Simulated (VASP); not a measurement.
# V (Im-3m) in VASP: single point with PBE

Aim: the single point of V with PBE.

All numbers are computed with VASP 6.6.1; they aren't measurements. Logs are shortened: lines on timing, memory, paths and dates and some standing lists are left out, and cuts for length are marked.

**1. The cell of the first run**

It takes space group Im-3m (No. 229, cubic). The conventional cell has a = 2.997 Å, b = 2.997 Å, c = 2.997 Å, α = 90.00°, β = 90.00°, γ = 90.00°. Within 3.4 Å of V (site symmetry m-3m) lie 14 V at 2.60 to 3.00 Å.

**2. Single point, PBE**

INCAR

```
  PREC = Accurate
  ENCUT = 500
  EDIFF = 1E-6
  ISMEAR = 0
  SIGMA = 0.1
  LREAL = False
  LASPH = True
  NELM = 120
  ALGO = Normal
  ISIF = 2
  LWAVE = False
  LCHARG = False
  GGA = PE
  NBANDS = 12
  GGA_COMPAT = False
```

KPOINTS

```
Automatic mesh
0
Gamma
  20 20 20
```

POSCAR

```
V
1.0
   -1.4986123202      1.4986123202      1.4986123202
    1.4986123202     -1.4986123202      1.4986123202
    1.4986123202      1.4986123202     -1.4986123202
V
1
Direct
    0.0000000000      0.0000000000      0.0000000000
```

Potentials or basis: VASP PAW PBE potentials, release 64 (V_sv).

Launch:

```sh
> cat potpaw_PBE.64/V_sv/POTCAR > POTCAR
> mpirun -np 1 vasp_std > vasp.out
```

OUTCAR:

```text
PREC = Accurate
   ENCUT = 500
   EDIFF = 1E-6
   ISMEAR = 0
   LREAL = False
   LASPH = True
   NELM = 120
   ISIF = 2
   GGA = PE

 ion  position               nearest neighbor table
   1  0.000  0.000  0.000-

  LATTYP: Found a body centered cubic cell.
 ALAT       =     2.9972246404

  Lattice vectors:

 A1 = (  -1.4986123202,   1.4986123202,   1.4986123202)
 A2 = (   1.4986123202,  -1.4986123202,   1.4986123202)
 A3 = (   1.4986123202,   1.4986123202,  -1.4986123202)

Analysis of symmetry for initial positions (statically):
=====================================================================
 Subroutine PRICEL returns:
 Original cell was already a primitive cell.

 Routine SETGRP: Setting up the symmetry group for a
 body centered cubic supercell.

 Subroutine GETGRP returns: Found 48 space group operations
 (whereof 48 operations were pure point group operations)
 out of a pool of 48 trial point group operations.

The static configuration has the point symmetry O_h .

Analysis of symmetry for dynamics (positions and initial velocities):
=====================================================================
 Subroutine PRICEL returns:
 Original cell was already a primitive cell.

 Routine SETGRP: Setting up the symmetry group for a
 body centered cubic supercell.

 Subroutine GETGRP returns: Found 48 space group operations
 (whereof 48 operations were pure point group operations)
 out of a pool of 48 trial point group operations.

The dynamic configuration has the point symmetry O_h .

 Subroutine INISYM returns: Found 48 space group operations
 (whereof 48 operations are pure point group operations),
 and found     1 'primitive' translations

----------------------------------------------------------------------------------------

                                     Primitive cell

  volume of cell :      13.4626

  direct lattice vectors                    reciprocal lattice vectors
    -1.498612320  1.498612320  1.498612320     0.000000000  0.333641992  0.333641992
     1.498612320 -1.498612320  1.498612320     0.333641992  0.000000000  0.333641992
     1.498612320  1.498612320 -1.498612320     0.333641992  0.333641992  0.000000000

  length of vectors
     2.595672679  2.595672679  2.595672679     0.471841030  0.471841030  0.471841030

  position of ions in fractional coordinates (direct lattice)
     0.000000000  0.000000000  0.000000000

  ion indices of the primitive-cell ions
   primitive index   ion index
                 1           1

----------------------------------------------------------------------------------------

 KPOINTS: Automatic mesh

Automatic generation of k-mesh.
 Grid dimensions read from file:
 generate k-points for:   20   20   20

 Generating k-lattice:

  Cartesian coordinates                     Fractional coordinates (reciprocal lattice)
     0.000000000  0.016682100  0.016682100     0.050000000  0.000000000  0.000000000
     0.016682100  0.000000000  0.016682100     0.000000000  0.050000000  0.000000000
     0.016682100  0.016682100  0.000000000     0.000000000  0.000000000  0.050000000

  Length of vectors
     0.023592052  0.023592052  0.023592052

  Shift w.r.t. Gamma in fractional coordinates (k-lattice)
     0.000000000  0.000000000  0.000000000

 Subroutine IBZKPT returns following result:
 ===========================================

 Found    256 irreducible k-points:

 Following reciprocal coordinates:
            Coordinates               Weight
  0.000000  0.000000  0.000000      1.000000
  0.050000  0.000000  0.000000     12.000000
  0.100000  0.000000  0.000000     12.000000
  0.150000  0.000000  0.000000     12.000000
  0.200000  0.000000  0.000000     12.000000
  0.250000  0.000000  0.000000     12.000000
[... 16 lines left out ...]
  0.200000  0.100000  0.000000     48.000000
  0.250000  0.100000  0.000000     48.000000
 [... further k-points ...]
   k-points           NKPTS =    256   k-points in BZ     NKDIM =    256   number of bands    NBANDS=     12
   number of dos      NEDOS =    301   number of ions     NIONS =      1
   total plane-waves  NPLWV =   8000
   dimension x,y,z NGX =    20 NGY =   20 NGZ =   20
   dimension x,y,z NGXF=    40 NGYF=   40 NGZF=   40
   ions per type =               1
   NGX,Y,Z   is equivalent  to a cutoff of  12.81, 12.81, 12.81 a.u.
   NGXF,Y,Z  is equivalent  to a cutoff of  25.62, 25.62, 25.62 a.u.
 SYSTEM =  unknown system
   PREC   = accura    normal or accurate (medium, high low for compatibility)
   ISTART =      0    job   : 0-new  1-cont  2-samecut
   ICHARG =      2    charge: 1-file 2-atom 10-const
   ISPIN  =      1    spin polarized calculation?
   LNONCOLLINEAR =      F non collinear calculations
   LSORBIT =      F    spin-orbit coupling
   LASPH  =      T    aspherical Exc in radial PAW
   ENCUT  =  500.0 eV  36.75 Ry    6.06 a.u.   4.73  4.73  4.73*2*pi/ulx,y,z
   NELM   =    120;   NELMIN=  2; NELMDL= -5     # of ELM steps
   EDIFF  = 0.1E-05   stopping-criterion for ELM
   LREAL  =      F    real-space projection
   EDIFFG = 0.1E-04   stopping-criterion for IOM
   NSW    =      0    number of steps for IOM
   IBRION =     -1    ionic relax: 0-MD 1-quasi-New 2-CG
   NFREE  =      0    steps in history (QN), initial steepest desc. (CG)
   ISIF   =      2    stress and relaxation
   ISYM   =      2    0-nonsym 1-usesym 2-fastsym
   POTIM  = 0.5000    time-step for ionic-motion
   TEBEG  =    0.0;   TEEND  =   0.0 temperature during run
   PSTRESS=    0.0 pullay stress
   NELECT =      13.0000    total number of electrons
   NUPDOWN=      -1.0000    fix difference up-down
   EMIN   =  10.00;   EMAX   =-10.00  energy-range for DOS
   EFERMI =   0.00;   METHOD = LEGACY
   ISMEAR =     0;   SIGMA  =   0.10  broadening in eV -4-tet -1-fermi 0-gaus
   EFERMI_NEDOS =   21; number of points for ismear=-14 and -15
   IALGO  =     38    algorithm
   IMIX   =      4    mixing-type and parameters
     AMIX     =   0.40;   BMIX     =  1.00
     AMIX_MAG =   1.60;   BMIX_MAG =  1.00
  volume/ion in A,a.u.               =      13.46        90.85
  Fermi-wavevector in a.u.,A,eV,Ry     =   1.618130  3.057822 35.624728  2.618344
  Thomas-Fermi vector in A             =   2.712443
   LORBIT       =      0    0 simple, 1 ext, 2 COOP (PROOUT), +10 PAW based schemes
   GGA     = PE    functional components
   LHFCALC =     F    Hartree Fock is set to
   AEXX    =    0.0000 exact exchange contribution
   IVDW    =     0    specifies the selected vdW correction
   LEPSILON=     F    determine dielectric tensor
   LRPA    =     F    only Hartree local field effects (RPA)
 non-spin polarized calculation
 Gauss-broadening in eV      SIGMA  =   0.10
  energy-cutoff  :      500.00
  volume of cell :       13.46
 maximum number of plane-waves:       370
   NGX =  9   NGY =  9   NGZ =  9

 number of electron      12.9999990 magnetization

 Free energy of the ion-electron system (eV)
  ---------------------------------------------------
  ext. energy  EPLUGINS =         0.00000000
  ---------------------------------------------------
  free energy    TOTEN  =        -8.99664364 eV

  energy without entropy =       -8.98787052  energy(sigma->0) =       -8.99225708

 E-fermi :   9.7099     XC(G=0): -12.9079

 val. band max:        9.7085599327   @ k =  -0.3000   0.3000   0.1500
 cond. band min:       9.7124305536   @ k =   0.1000   0.0500   0.0500
 fundamental gap:      0.0038706209
 Fermi energy:         9.7098708631

 k-point     1 :       0.0000    0.0000    0.0000
  band No.  band energies     occupation
      1     -54.0089      2.00000
      2     -27.3087      2.00000
      3     -27.3087      2.00000
      4     -27.3087      2.00000
      5       3.1259      2.00000
      6      10.1233      0.00000
      7      10.1233      0.00000
      8      10.1233      0.00000
      9      12.1338      0.00000
     10      12.1338      0.00000
     11      30.2052      0.00000
     12      30.2052      0.00000

 k-point     2 :       0.0500    0.0000    0.0000
  band No.  band energies     occupation
      1     -54.0042      2.00000
      2     -27.3320      2.00000
      3     -27.3159      2.00000
      4     -27.3091      2.00000
      5       3.2274      2.00000
      6      10.0799      0.00000
      7      10.1146      0.00000
      8      10.1954      0.00000
      9      12.0827      0.00000
     10      12.1365      0.00000
     11      30.0254      0.00000
     12      30.1954      0.00000

 k-point     3 :       0.1000    0.0000    0.0000
  band No.  band energies     occupation
      1     -53.9903      2.00000
      2     -27.3985      2.00000
      3     -27.3363      2.00000
      4     -27.3096      2.00000
      5       3.5251      2.00000
      6       9.9559      0.00050
      7      10.0772      0.00000
      8      10.4083      0.00000
      9      11.9580      0.00000
     10      12.1459      0.00000
     11      29.4835      0.00000
     12      30.0917      0.00000
[... 286 lines left out ...]
 k-point    23 :       0.2000    0.1000    0.0000
  band No.  band energies     occupation
      1     -53.9013      2.00000
      2     -27.7948      2.00000
      3     -27.4539      2.00000
      4     -27.3411      2.00000
      5       5.5224      2.00000
      6       9.2884      2.00000
      7       9.4799      1.99886
      8      11.6617      0.00000
      9      12.0377      0.00000
     10      12.3786      0.00000
     11      25.9007      0.00000
     12      27.5730      0.00000

 k-point    24 :       0.2500    0.1000    0.0000
  band No.  band energies     occupation
      1     -53.8720      2.00000
      2     -27.9159      2.00000
      3     -27.5040      2.00000
      4     -27.3435      2.00000
      5       6.1359      2.00000
      6       9.0606      2.00000
      7       9.4360      1.99989
      8      11.7578      0.00000
      9      12.4201      0.00000
     10      12.6809      0.00000
     11      24.3234      0.00000
     12      26.8106      0.00000

 [... further k-points ...]

------------------------ aborting loop because EDIFF is reached ----------------------------------------

  FORCE on cell =-STRESS in cart. coord.  units (eV):
  Direction    XX          YY          ZZ          XY          YZ          ZX
  --------------------------------------------------------------------------------------
  -------------------------------------------------------------------------------------
  Total        0.0064727      0.0064727      0.0064727     -0.0000000      0.0000000     -0.0000000
  in kB        0.7703104      0.7703104      0.7703104     -0.0000000      0.0000000     -0.0000000
  external PRESSURE =       0.7703104 kB  Pullay stress =       0.0000000 kB

 VOLUME and BASIS-vectors are now :
 -----------------------------------------------------------------------------
  energy-cutoff  :      500.00
  volume of cell :       13.46
      direct lattice vectors                 reciprocal lattice vectors
    -1.498612320  1.498612320  1.498612320     0.000000000  0.333641992  0.333641992
     1.498612320 -1.498612320  1.498612320     0.333641992  0.000000000  0.333641992
     1.498612320  1.498612320 -1.498612320     0.333641992  0.333641992  0.000000000

 POSITION                                       TOTAL-FORCE (eV/Angst)
 -----------------------------------------------------------------------------------
      0.00000      0.00000      0.00000        -0.000000     -0.000000      0.000000
 -----------------------------------------------------------------------------------
    total drift:                                0.000000     -0.000000      0.000000

  FREE ENERGIE OF THE ION-ELECTRON SYSTEM (eV)
  ---------------------------------------------------
  free  energy   TOTEN  =        -8.9966436352 eV

  energy  without entropy=       -8.9878705240  energy(sigma->0) =       -8.99225708
```

Wall time 24 s (1 thread of Intel Xeon 8481C, shared host); peak memory 0.15 GiB.

What came out:

```
Free energy            : -8.9966 eV
Pressure               : 0.1 GPa
Band gap on the k mesh : zero (an odd number of electrons rules out a gap without spin polarisation)
```
